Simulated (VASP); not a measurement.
# MgH4 (P6/mmm) in VASP: further runs, part 2 of 2

VASP 6.6.1. The steps go on from the part before.

### Step 3. Relaxation of cell and atoms, PBE

This run uses another cell than the first one, of 6.62 Å³/atom.

Input file INCAR:

```
SYSTEM = MgH4
ALGO     = Normal         ! electronic algorithm
EDIFF    = 1E-6           ! SCF threshold, eV
EDIFFG   = -0.01          ! ionic threshold
ENCUT    = 600            ! plane-wave cutoff, eV
GGA      = PE             ! functional
IBRION   = 2              ! ionic algorithm
ISIF     = 3              ! what is computed and relaxed
ISMEAR   = 0              ! smearing method
LASPH    = .True.         ! aspherical terms in the spheres
LCHARG   = .False.        ! write CHGCAR
LREAL    = .False.        ! projectors in reciprocal space
LWAVE    = .False.        ! write WAVECAR
NELM     = 100            ! most SCF steps
NSW      = 100            ! ionic steps
PREC     = Accurate       ! precision mode
SIGMA    = 0.1            ! smearing width, eV
```

Input file KPOINTS:

```
k-points
0
Gamma
  15 15 10
  0 0 0
```

Input file POSCAR:

```
MgH4
1.0
    3.0986661146      0.0000000000      0.0000000000
   -1.5493330573      2.6835235731      0.0000000000
    0.0000000000      0.0000000000      3.9810654656
Mg H
1 4
Direct
    0.0000000000      0.0000000000      0.0000000000
    0.5000000000      0.0000000000      0.5000000000
    0.0000000000      0.5000000000      0.5000000000
    0.5000000000      0.5000000000      0.5000000000
    0.0000000000      0.0000000000      0.5000000000
```

Potentials or basis: VASP PAW PBE potentials, release 64 (Mg, H).

On the command line:

```console
cat potpaw_PBE.64/Mg/POTCAR potpaw_PBE.64/H/POTCAR > POTCAR
mpirun -np 1 vasp_std > vasp.out
```

It took 3.5 min on 1 thread of Intel Xeon Platinum 8259CL at 2.50GHz (Skylake/Cascade Lake), shared host; peak memory 0.21 GiB.

Results (log left out):

```yaml
Free_energy: -10.9350 eV
Relaxed_volume: 6.88 Å³/atom
Relaxed_cell: a = 3.007 Å, b = 3.007 Å, c = 4.391 Å, α = 90.00°, β = 90.00°, γ = 120.00°
Space_group_after_relaxing_to_0.1_Å: P6/mmm (No. 191)
Energy_gained_by_relaxing: 15.2 meV/atom
Ionic_steps: 8
Pressure_after_relaxing: 0.1 GPa
Band_gap_on_the_k_mesh: zero (bands 3 and 4 overlap by 7.01 eV)
```

Stress tensor (GPa, compression positive):
```
0.04 0.00 0.00
0.00 0.04 0.00
0.00 0.00 0.12
```

The path:
```tsv
step	energy change (eV)	largest force (eV/Å)	pressure (GPa)	volume (Å³)
1	0.0000	0.0000	0.47	33.10
2	-0.0147	0.0000	0.40	33.19
3	-0.0555	0.0000	0.47	33.44
4	-0.0709	0.0000	1.54	33.80
5	-0.0736	0.0000	1.05	33.71
6	-0.0737	0.0000	1.10	33.72
7	-0.0736	0.0000	1.18	33.74
8	-0.0761	0.0000	0.07	34.40
```

Final structure:
```xyz
5
Lattice="3.0074 0.0000 0.0000 -1.5037 2.6045 0.0000 0.0000 0.0000 4.3912" Properties=species:S:1:pos:R:3 pbc="T T T"
Mg    0.0000    0.0000    4.3912
H     1.5037    0.0000    2.1956
H    -0.7519    1.3022    2.1956
H     0.7519    1.3022    2.1956
H    -1.5037    2.6045    2.1956
```

Levels at points of the mesh, in eV from the Fermi level:
```tsv
k point	band 1	band 2	band 3	band 4	band 5	band 6	band 7
(0.00, 0.00, 0.00)	-12.95	-3.02	-0.37	4.91	5.28	5.28	12.08
(0.00, 0.00, 0.50)	-12.68	-5.55	5.01	5.43	5.43	6.37	7.91
```

### Step 4. Single point, PBE

This run uses another cell than the first one, of 6.62 Å³/atom.

Input file INCAR:

```
SYSTEM = MgH4
ALGO     = Normal         ! electronic algorithm
EDIFF    = 1E-6           ! SCF threshold, eV
ENCUT    = 600            ! plane-wave cutoff, eV
GGA      = PE             ! functional
GGA_COMPAT= .FALSE.      
ISIF     = 2              ! what is computed and relaxed
ISMEAR   = 0              ! smearing method
LASPH    = .TRUE.         ! aspherical terms in the spheres
LCHARG   = .FALSE.        ! write CHGCAR
LREAL    = .FALSE.        ! projectors in reciprocal space
LWAVE    = .FALSE.        ! write WAVECAR
NBANDS   = 11             ! bands
NELM     = 120            ! most SCF steps
PREC     = Accurate       ! precision mode
SIGMA    = 0.1            ! smearing width, eV
```

Input file KPOINTS:

```
k-points
0
G
  6 6 4
  0 0 0
```

POSCAR, as its differences from that of step 3:

```diff
@@ -2,4 +2,4 @@
 1.0
-    3.0986661146      0.0000000000      0.0000000000
-   -1.5493330573      2.6835235731      0.0000000000
+    3.0986661146      0.0000000025      0.0000000000
+   -1.5493330594      2.6835235718      0.0000000000
     0.0000000000      0.0000000000      3.9810654656
```

On the command line:

```console
cat potpaw_PBE.64/Mg/POTCAR potpaw_PBE.64/H/POTCAR > POTCAR
mpirun -np 1 vasp_std > vasp.out
```

It took 12 s on 1 thread of Intel Xeon 8481C, shared host; peak memory 0.16 GiB.

The run converged. Its results:

- Free energy: -10.9623 eV
- Pressure: -0.1 GPa
- Band gap on the k mesh: zero (bands 3 and 4 overlap by 5.39 eV)

Stress tensor (GPa, compression positive):
```
-0.01  0.00  0.00
 0.00 -0.01  0.00
 0.00  0.00 -0.24
```

Levels at points of the mesh, in eV from the Fermi level:
| k point | band 1 | band 2 | band 3 | band 4 | band 5 | band 6 | band 7 | band 8 |
| --- | --- | --- | --- | --- | --- | --- | --- | --- |
| (0.00, 0.00, 0.00) | -12.68 | -1.56 | 0.84 | 3.95 | 4.47 | 4.47 | 10.73 | 10.73 |
| (0.50, 0.00, 0.00) | -7.85 | -7.45 | 1.72 | 2.05 | 2.78 | 4.42 | 5.59 | 5.75 |
| (0.00, 0.00, 0.50) | -12.20 | -5.18 | 4.14 | 4.77 | 4.77 | 9.76 | 10.48 | 11.53 |
| (0.50, 0.00, 0.50) | -7.43 | -7.01 | -0.54 | 0.40 | 2.28 | 2.36 | 9.39 | 9.80 |

Caveat: the k points lie up to 0.39 Å⁻¹ apart, too coarse for converged energies and pressures of a metal.

### Step 5. The runs side by side

```tsv
task	cell	k mesh	cutoff (eV)	gap on the mesh (eV)	pressure (GPa)
single point	a = 3.009, b = 3.009, c = 4.414 Å, angles 90.0, 90.0, 120.0°, 5 atoms	15 × 15 × 10	520	none	-0.3
relaxation of cell and atoms	relaxed from a = 3.099, b = 3.099, c = 3.981 Å, angles 90.0, 90.0, 120.0°, 5 atoms	15 × 15 × 10	600	none	0.1
single point	a = 3.099, b = 3.099, c = 3.981 Å, angles 90.0, 90.0, 120.0°, 5 atoms	6 × 6 × 4	600	none	-0.1
```

Alike in all rows: level PBE; potentials or basis VASP PAW PBE potentials, release 64 (Mg, H); no spin polarisation; smearing gaussian 0.1 eV.

Caveats: some runs use coarse meshes.

Absolute energies hang on the potentials; compare differences alone.
